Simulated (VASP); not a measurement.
# CaF2 (Pnma) in VASP: a series of runs

The runs below take CaF2 through single point, with LDA.

All numbers are computed with VASP 6.6.1; they aren't measurements. Logs are shortened: lines on timing, memory, paths and dates and some standing lists are left out, and cuts for length are marked.

### Step 1. The cell of the first run

The structure is orthorhombic, space group Pnma (No. 62). The conventional cell has a = 5.514 Å, b = 3.318 Å, c = 6.629 Å, α = 90.00°, β = 90.00°, γ = 90.00°. Within 2.8 Å of Ca (site symmetry m) lie 9 F at 2.14 to 2.47 Å. F (site symmetry m) has 5 Ca at 2.29 to 2.47 Å and 10 F at 2.53 to 2.94 Å within 3.0 Å. Within 2.8 Å of F (site symmetry m) lie 4 Ca at 2.14 to 2.21 Å and 8 F at 2.48 to 2.70 Å.

### Step 2. Single point, LDA (10.11 Å³/atom)

INCAR

```
ALGO = Normal
EDIFF = 1E-6
ENCUT = 600
GGA_COMPAT = False
ISIF = 2
ISMEAR = 0
LASPH = True
LCHARG = False
LREAL = False
LWAVE = False
NBANDS = 60
NELM = 120
PREC = Accurate
SIGMA = 0.02
```

KPOINTS

```
k-points
0
Gamma
  4 6 4
```

POSCAR

```
CaF2
1.0
    5.5138707794      0.0000000000      0.0000000000
    0.0000000000      3.3179896390      0.0000000000
    0.0000000000      0.0000000000      6.6294400351
Ca F
4 8
Direct
    0.2495290963      0.2500000000      0.8799616540
    0.7504709037      0.7500000000      0.1200383460
    0.7495290963      0.2500000000      0.6200383460
    0.2504709037      0.7500000000      0.3799616540
    0.4691935591      0.2500000000      0.1731870890
    0.5308064409      0.7500000000      0.8268129110
    0.9691935591      0.2500000000      0.3268129110
    0.0308064409      0.7500000000      0.6731870890
    0.6458095285      0.7500000000      0.4315819936
    0.3541904715      0.2500000000      0.5684180064
    0.1458095285      0.7500000000      0.0684180064
    0.8541904715      0.2500000000      0.9315819936
```

Potentials or basis: VASP PAW LDA potentials, release 64 (Ca_sv, F).

The run is started by

```console
$ cat potpaw_LDA.64/Ca_sv/POTCAR potpaw_LDA.64/F/POTCAR > POTCAR
$ mpirun -np 1 vasp_std > vasp.out
```

OUTCAR:

```text
EDIFF = 1E-6
   ENCUT = 600
   ISIF = 2
   ISMEAR = 0
   LASPH = True
   LREAL = False
   NELM = 120
   PREC = Accurate

 ion  position               nearest neighbor table
   1  0.250  0.250  0.880-  10 2.14  11 2.15  11 2.15  12 2.21   5 2.29   6 2.30   6 2.30   8 2.47
                             8 2.47
   2  0.750  0.750  0.120-   9 2.14  12 2.15  12 2.15  11 2.21   6 2.29   5 2.30   5 2.30   7 2.47
                             7 2.47
   3  0.750  0.250  0.620-  12 2.14   9 2.15   9 2.15  10 2.21   7 2.29   8 2.30   8 2.30   6 2.47
                             6 2.47
   4  0.250  0.750  0.380-  11 2.14  10 2.15  10 2.15   9 2.21   8 2.29   7 2.30   7 2.30   5 2.47
                             5 2.47
   5  0.469  0.250  0.173-   1 2.29   2 2.30   2 2.30   4 2.47   4 2.47
   6  0.531  0.750  0.827-   2 2.29   1 2.30   1 2.30   3 2.47   3 2.47
   7  0.969  0.250  0.327-   3 2.29   4 2.30   4 2.30   2 2.47   2 2.47
   8  0.031  0.750  0.673-   4 2.29   3 2.30   3 2.30   1 2.47   1 2.47
   9  0.646  0.750  0.432-   2 2.14   3 2.15   3 2.15   4 2.21
  10  0.354  0.250  0.568-   1 2.14   4 2.15   4 2.15   3 2.21
  11  0.146  0.750  0.068-   4 2.14   1 2.15   1 2.15   2 2.21
  12  0.854  0.250  0.932-   3 2.14   2 2.15   2 2.15   1 2.21

  LATTYP: Found a simple orthorhombic cell.
 ALAT       =     3.3179896390
 B/A-ratio  =     1.6618107286
 C/A-ratio  =     1.9980291551

  Lattice vectors:

 A1 = (   0.0000000000,  -3.3179896390,   0.0000000000)
 A2 = (   5.5138707794,   0.0000000000,   0.0000000000)
 A3 = (   0.0000000000,   0.0000000000,   6.6294400351)

Analysis of symmetry for initial positions (statically):
=====================================================================
 Subroutine PRICEL returns:
 Original cell was already a primitive cell.

 Routine SETGRP: Setting up the symmetry group for a
 simple orthorhombic supercell.

 Subroutine GETGRP returns: Found  8 space group operations
 (whereof  2 operations were pure point group operations)
 out of a pool of  8 trial point group operations.

The static configuration has the point symmetry S_2 .
 The point group associated with its full space group is D_2h.

Analysis of symmetry for dynamics (positions and initial velocities):
=====================================================================
 Subroutine PRICEL returns:
 Original cell was already a primitive cell.

 Routine SETGRP: Setting up the symmetry group for a
 simple orthorhombic supercell.

 Subroutine GETGRP returns: Found  8 space group operations
 (whereof  2 operations were pure point group operations)
 out of a pool of  8 trial point group operations.

The dynamic configuration has the point symmetry S_2 .
 The point group associated with its full space group is D_2h.

 Subroutine INISYM returns: Found  8 space group operations
 (whereof  2 operations are pure point group operations),
 and found     1 'primitive' translations

----------------------------------------------------------------------------------------

                                     Primitive cell

  volume of cell :     121.2854

  direct lattice vectors                    reciprocal lattice vectors
     5.513870779  0.000000000  0.000000000     0.181360797  0.000000000  0.000000000
     0.000000000  3.317989639  0.000000000     0.000000000  0.301387318  0.000000000
     0.000000000  0.000000000  6.629440035     0.000000000  0.000000000  0.150842303

  length of vectors
     5.513870779  3.317989639  6.629440035     0.181360797  0.301387318  0.150842303

  position of ions in fractional coordinates (direct lattice)
     0.249529096  0.250000000  0.879961654
     0.750470904  0.750000000  0.120038346
     0.749529096  0.250000000  0.620038346
     0.250470904  0.750000000  0.379961654
     0.469193559  0.250000000  0.173187089
     0.530806441  0.750000000  0.826812911
     0.969193559  0.250000000  0.326812911
     0.030806441  0.750000000  0.673187089
     0.645809529  0.750000000  0.431581994
     0.354190471  0.250000000  0.568418006
     0.145809529  0.750000000  0.068418006
     0.854190471  0.250000000  0.931581994

  ion indices of the primitive-cell ions
   primitive index   ion index
                 1           1
                 2           2
                 3           3
                 4           4
                 5           5
                 6           6
                 7           7
                 8           8
                 9           9
                10          10
                11          11
                12          12

----------------------------------------------------------------------------------------

 KPOINTS: k-points

Automatic generation of k-mesh.
 Grid dimensions read from file:
 generate k-points for:    4    6    4

 Generating k-lattice:

  Cartesian coordinates                     Fractional coordinates (reciprocal lattice)
     0.045340199  0.000000000  0.000000000     0.250000000  0.000000000  0.000000000
     0.000000000  0.050231220  0.000000000     0.000000000  0.166666667  0.000000000
     0.000000000  0.000000000  0.037710576     0.000000000  0.000000000  0.250000000

  Length of vectors
     0.045340199  0.050231220  0.037710576

  Shift w.r.t. Gamma in fractional coordinates (k-lattice)
     0.000000000  0.000000000  0.000000000

 Subroutine IBZKPT returns following result:
 ===========================================

 Found     36 irreducible k-points:

 Following reciprocal coordinates:
            Coordinates               Weight
  0.000000  0.000000  0.000000      1.000000
  0.250000  0.000000  0.000000      2.000000
  0.500000  0.000000  0.000000      1.000000
  0.000000  0.166667  0.000000      2.000000
  0.250000  0.166667  0.000000      4.000000
  0.500000  0.166667  0.000000      2.000000
[... 16 lines left out ...]
  0.250000  0.500000  0.250000      4.000000
  0.500000  0.500000  0.250000      2.000000
 [... further k-points ...]
   k-points           NKPTS =     36   k-points in BZ     NKDIM =     36   number of bands    NBANDS=     60
   number of dos      NEDOS =    301   number of ions     NIONS =     12
   total plane-waves  NPLWV =  72576
   dimension x,y,z NGX =    48 NGY =   28 NGZ =   54
   dimension x,y,z NGXF=    96 NGYF=   56 NGZF=  108
   ions per type =               4   8
   NGX,Y,Z   is equivalent  to a cutoff of  14.47, 14.03, 13.54 a.u.
   NGXF,Y,Z  is equivalent  to a cutoff of  28.94, 28.06, 27.08 a.u.
 SYSTEM =  unknown system
   PREC   = accura    normal or accurate (medium, high low for compatibility)
   ISTART =      0    job   : 0-new  1-cont  2-samecut
   ICHARG =      2    charge: 1-file 2-atom 10-const
   ISPIN  =      1    spin polarized calculation?
   LNONCOLLINEAR =      F non collinear calculations
   LSORBIT =      F    spin-orbit coupling
   LASPH  =      T    aspherical Exc in radial PAW
   ENCUT  =  600.0 eV  44.10 Ry    6.64 a.u.  11.01  6.63 13.24*2*pi/ulx,y,z
   NELM   =    120;   NELMIN=  2; NELMDL= -5     # of ELM steps
   EDIFF  = 0.1E-05   stopping-criterion for ELM
   LREAL  =      F    real-space projection
   EDIFFG = 0.1E-04   stopping-criterion for IOM
   NSW    =      0    number of steps for IOM
   IBRION =     -1    ionic relax: 0-MD 1-quasi-New 2-CG
   NFREE  =      0    steps in history (QN), initial steepest desc. (CG)
   ISIF   =      2    stress and relaxation
   ISYM   =      2    0-nonsym 1-usesym 2-fastsym
   POTIM  = 0.5000    time-step for ionic-motion
   TEBEG  =    0.0;   TEEND  =   0.0 temperature during run
   PSTRESS=    0.0 pullay stress
   NELECT =      96.0000    total number of electrons
   NUPDOWN=      -1.0000    fix difference up-down
   EMIN   =  10.00;   EMAX   =-10.00  energy-range for DOS
   EFERMI =   0.00;   METHOD = LEGACY
   ISMEAR =     0;   SIGMA  =   0.02  broadening in eV -4-tet -1-fermi 0-gaus
   EFERMI_NEDOS =   21; number of points for ismear=-14 and -15
   IALGO  =     38    algorithm
   IMIX   =      4    mixing-type and parameters
     AMIX     =   0.40;   BMIX     =  1.00
     AMIX_MAG =   1.60;   BMIX_MAG =  1.00
  volume/ion in A,a.u.               =      10.11        68.21
  Fermi-wavevector in a.u.,A,eV,Ry     =   1.514360  2.861725 31.202047  2.293286
  Thomas-Fermi vector in A             =   2.624028
   LORBIT       =      0    0 simple, 1 ext, 2 COOP (PROOUT), +10 PAW based schemes
   GGA     = CA    functional components
   LHFCALC =     F    Hartree Fock is set to
   AEXX    =    0.0000 exact exchange contribution
   IVDW    =     0    specifies the selected vdW correction
   LEPSILON=     F    determine dielectric tensor
   LRPA    =     F    only Hartree local field effects (RPA)
 non-spin polarized calculation
 Gauss-broadening in eV      SIGMA  =   0.02
  energy-cutoff  :      600.00
  volume of cell :      121.29
 maximum number of plane-waves:      4068
 NGX is ok and might be reduce to    48
   NGX = 23   NGY = 13   NGZ = 27

 number of electron      96.0000056 magnetization

 Free energy of the ion-electron system (eV)
  ---------------------------------------------------
  ext. energy  EPLUGINS =         0.00000000
  ---------------------------------------------------
  free energy    TOTEN  =       -74.74970635 eV

  energy without entropy =      -74.74970635  energy(sigma->0) =      -74.74970635

 E-fermi :   0.8305     XC(G=0): -12.1128

 val. band max:        0.6876407139   @ k =   0.0000   0.0000   0.0000
 cond. band min:       8.8036986921   @ k =   0.0000   0.0000   0.0000
 fundamental gap:      8.1160579781
 Fermi energy:         0.8304851301

 k-point     1 :       0.0000    0.0000    0.0000
  band No.  band energies     occupation
      1     -34.1353      2.00000
      2     -34.0020      2.00000
      3     -33.9927      2.00000
      4     -33.9785      2.00000
      5     -20.3003      2.00000
      6     -19.8807      2.00000
[... 52 lines left out ...]
     59      11.5949      0.00000
     60      11.7109      0.00000

 k-point     2 :       0.2500    0.0000    0.0000
  band No.  band energies     occupation
      1     -34.1128      2.00000
      2     -34.0039      2.00000
      3     -34.0003      2.00000
      4     -33.9918      2.00000
      5     -20.2876      2.00000
      6     -20.0400      2.00000
[... 1383 lines left out ...]
      4     -33.9582      2.00000
      5     -19.8675      2.00000
      6     -19.8675      2.00000
[... 52 lines left out ...]
     59      11.7823      0.00000
     60      11.7823      0.00000

 [... further k-points ...]
[... 5 lines left out ...]
  --------------------------------------------------------------------------------------
  -------------------------------------------------------------------------------------
  Total       13.9631793     14.0982969     14.2489159      0.0000000      0.0000000      0.0000000
  in kB      184.4533052    186.2382054    188.2278791      0.0000000      0.0000000      0.0000000
  external PRESSURE =     186.3064632 kB  Pullay stress =       0.0000000 kB

 VOLUME and BASIS-vectors are now :
 -----------------------------------------------------------------------------
  energy-cutoff  :      600.00
  volume of cell :      121.29
      direct lattice vectors                 reciprocal lattice vectors
     5.513870779  0.000000000  0.000000000     0.181360797  0.000000000  0.000000000
     0.000000000  3.317989639  0.000000000     0.000000000  0.301387318  0.000000000
     0.000000000  0.000000000  6.629440035     0.000000000  0.000000000  0.150842303

 POSITION                                       TOTAL-FORCE (eV/Angst)
 -----------------------------------------------------------------------------------
      1.37587      0.82950      5.83365         0.014067     -0.000000     -0.022859
      4.13800      2.48849      0.79579        -0.014067      0.000000      0.022859
      4.13281      0.82950      4.11051         0.014067      0.000000      0.022859
      1.38106      2.48849      2.51893        -0.014067      0.000000     -0.022859
      2.58707      0.82950      1.14813        -0.014298      0.000000      0.023873
      2.92680      2.48849      5.48131         0.014298      0.000000     -0.023873
      5.34401      0.82950      2.16659        -0.014298     -0.000000     -0.023873
      0.16986      2.48849      4.46285         0.014298     -0.000000      0.023873
      3.56091      2.48849      2.86115         0.000569     -0.000000     -0.001625
      1.95296      0.82950      3.76829        -0.000569     -0.000000      0.001625
      0.80397      2.48849      0.45357         0.000569     -0.000000      0.001625
      4.70990      0.82950      6.17587        -0.000569     -0.000000     -0.001625
 -----------------------------------------------------------------------------------
    total drift:                                0.000000     -0.000000     -0.000000

  FREE ENERGIE OF THE ION-ELECTRON SYSTEM (eV)
  ---------------------------------------------------
  free  energy   TOTEN  =       -74.7497063451 eV

  energy  without entropy=      -74.7497063451  energy(sigma->0) =      -74.74970635
```

It took 6.4 min on 1 thread of Oxide Virtual Turin-like, shared host; peak memory 0.32 GiB.

What came out:

```
Free energy            : -74.7497 eV
Pressure               : 18.6 GPa
Largest force          : 0.028 eV/Å
Band gap on the k mesh : 8.12 eV
```

Forces on the atoms (eV/Å):
```
Ca   0.014  0.000 -0.023
Ca  -0.014  0.000  0.023
Ca   0.014  0.000  0.023
Ca  -0.014  0.000 -0.023
F   -0.014  0.000  0.024
F    0.014  0.000 -0.024
F   -0.014  0.000 -0.024
F    0.014  0.000  0.024
F    0.001  0.000 -0.002
F   -0.001  0.000  0.002
F    0.001  0.000  0.002
F   -0.001  0.000 -0.002
```

Caveat: the cell stands under pressure. A k mesh can miss the band edges.

[end of part 1 of 2]
